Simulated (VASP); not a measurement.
Write the native input for VASP 6.6.1 that does the following.

| Item | Value |
| --- | --- |
| Task | single point |
| Functional | r2SCAN |
| Potentials or basis | VASP PAW PBE potentials, release 64 (Co_sv, O) |
| Cutoff | 660 eV |
| k mesh | 10 × 10 × 10 |
| Occupations | gaussian, width 0.02 eV |
| Spin | no spin polarisation |
| Hubbard terms | Co d U = 3.32 eV |
| Dipole correction | no |
| Further INCAR settings | ALGO = Normal; EDIFF = 1e-06; NBANDS = 18 |

CoO:

```
CELL_PARAMETERS angstrom
2.55931 0.00000 0.00000
0.00000 2.55931 0.00000
0.00000 0.00000 2.55931
ATOMIC_POSITIONS crystal
Co 0.00000 0.00000 0.00000
O 0.50000 0.50000 0.50000
```

These files were run (other wordings do the same):

POSCAR

```
CoO
1.0
    2.5593111365      0.0000000000      0.0000000000
    0.0000000000      2.5593111365      0.0000000000
    0.0000000000      0.0000000000      2.5593111365
Co O
1 1
Direct
    0.0000000000      0.0000000000      0.0000000000
    0.5000000000      0.5000000000      0.5000000000
```

INCAR.step1

```
PREC = Accurate
ENCUT = 660
ISMEAR = 0
SIGMA = 0.02
LREAL = F
LASPH = T
NELM = 200
LMAXMIX = 4
LDAU = T
LDAUTYPE = 2
LDAUL = 2 -1
LDAUU = 3.32 0
LDAUJ = 0 0
NBANDS = 18
GGA = PE
ALGO = Normal
EDIFF = 1E-5
LWAVE = T
LCHARG = F
GGA_COMPAT = F
```

INCAR.step2

```
PREC = Accurate
ENCUT = 660
EDIFF = 1E-6
ISMEAR = 0
SIGMA = 0.02
LREAL = F
LASPH = T
NELM = 200
ALGO = Normal
ISIF = 2
LWAVE = F
LCHARG = T
LMAXMIX = 4
LDAU = T
LDAUTYPE = 2
LDAUL = 2 -1
LDAUU = 3.32 0
LDAUJ = 0 0
LDAUPRINT = 1
METAGGA = R2SCAN
LMIXTAU = T
LELF = T
LVHAR = T
NBANDS = 18
ISTART = 1
GGA_COMPAT = F
```

KPOINTS

```
Automatic mesh
0
Gamma
  10 10 10
```

Potentials or basis: VASP PAW PBE potentials, release 64 (Co_sv, O).

Run with:

```bash
$ cat potpaw_PBE.64/Co_sv/POTCAR potpaw_PBE.64/O/POTCAR > POTCAR
$ cp INCAR.step1 INCAR
$ mpirun -np 1 vasp_std > vasp.out
$ cp INCAR.step2 INCAR
$ mpirun -np 1 vasp_std > vasp.out
```

Results of the run:

```
Pressure               : -9.8 GPa
Band gap on the k mesh : zero (an odd number of electrons rules out a gap without spin polarisation)
```

Caveat: the cell stands under tension; the PAW data sets were made with another functional, which shifts forces and pressure a little; an odd number of electrons without spin polarisation forces a metal; a magnetic or distorted state may lie lower; the run has no spin polarisation; U without spin polarisation on a metal has little footing.

It took 120 s on 1 thread of Intel(R) Xeon(R) Platinum 8259CL CPU @ 2.50GHz (Skylake/Cascade Lake), with other jobs on the host, peak memory 0.15 GiB.
